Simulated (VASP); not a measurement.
Here is a VASP 6.6.1 calculation.

INCAR

```
  PREC = Accurate
  ENCUT = 520
  EDIFF = 1E-6
  ISMEAR = -1
  SIGMA = 0.1
  LREAL = False
  LASPH = True
  NELM = 150
  ALGO = Normal
  ISIF = 2
  LWAVE = False
  LCHARG = False
  ISPIN = 2
  MAGMOM = 3.2 0
  LORBIT = 11
  LMAXMIX = 4
  GGA = PS
  NBANDS = 20
```

KPOINTS

```
regular mesh
0
Gamma
  12 12 12
```

Contents of POSCAR:

```
CoPd
1.0
    1.3548467837      0.7822211608      4.3223567609
   -1.3548467837      0.7822211608      4.3223567609
    0.0000000000     -1.5644423116      4.3223567609
Co Pd
1 1
Direct
    0.0000000000      0.0000000000      0.0000000000
    0.5000000000      0.5000000000      0.5000000000
```

Potentials or basis: VASP PAW PBE potentials, release 64 (Co, Pd).

Launch:

```console
$ cat potpaw_PBE.64/Co/POTCAR potpaw_PBE.64/Pd/POTCAR > POTCAR
$ mpirun -np 1 vasp_std > vasp.out
```

**Question.** Predict the site moments.

**Answer.** Co +1.94; Pd +0.26 μB.

**Question.** Estimate the pressure.

**Answer.** -13.0 GPa.

**Question.** Predict the net moment.

**Answer.** 2.18 μB per cell.

Stress tensor (GPa, compression positive):
```
-13.28   0.00   0.00
  0.00 -13.28   0.00
  0.00   0.00 -12.40
```

Caveat: the cell stands under tension; the PAW data sets were made with another functional, which shifts forces and pressure a little.

Cost: the PBEsol single point behind this (2 atoms in its input) took 3.4 min (wall time) on one MPI rank of Intel Xeon 6975P-C (Granite Rapids). The host was shared with other jobs.
